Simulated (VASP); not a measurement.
**Te2Au: single point with PBE+D3(BJ)**

The system is Te2Au, a slab with vacuum.

```
Te Au
1.0
     3.94676    0.09002    0.00000
     1.87089    3.47632    0.00000
     0.00000    0.00000   23.15209
Te Au
2 1
Cartesian
  1.9547 1.1983 9.9944
  3.8686 2.3715 13.1577
  0.0029 0.0018 11.5760
```

```json
{"Program": "VASP 6.6.1", "Task": "single point", "Functional": "PBE", "Dispersion": "D3(BJ)", "Potentials or basis": "VASP PAW PBE potentials, release 64 (Te, Au)", "Cutoff": "400 eV", "k mesh": "8 × 8 × 1", "Occupations": "gaussian, width 0.05 eV", "Spin": "no spin polarisation"}
```

```json
{
  "Largest force": "0.025 eV/Å",
  "Band gap on the k mesh": "zero (an odd number of electrons rules out a gap without spin polarisation)",
  "Dispersion energy per atom": "-0.336 eV"
}
```

Forces on the atoms (eV/Å):
```
Te  -0.009 -0.005  0.023
Te   0.009  0.005 -0.023
Au   0.000  0.000  0.000
```

Levels at points of the mesh, in eV from the Fermi level:
| k point | band 8 | band 9 | band 10 | band 11 | band 12 | band 13 | band 14 | band 15 |
| --- | --- | --- | --- | --- | --- | --- | --- | --- |
| (0.00, 0.00, 0.00) | -3.64 | -1.46 | -0.22 | -0.13 | 1.26 | 1.27 | 3.15 | 4.05 |
| (0.50, 0.00, 0.00) | -4.35 | -4.14 | -2.29 | -1.93 | 0.32 | 0.82 | 2.01 | 4.44 |
| (0.50, 0.50, 0.00) | -4.36 | -4.10 | -2.22 | -2.01 | 0.29 | 0.79 | 1.98 | 4.36 |

Wall time 3.3 min on 1 thread of Intel Xeon 8259CL, on a shared host, peak memory 0.38 GiB.

Caveat: spin-orbit coupling is left out, which moves the levels of the heavy elements; an odd number of electrons without spin polarisation forces a metal; a magnetic or distorted state may lie lower.
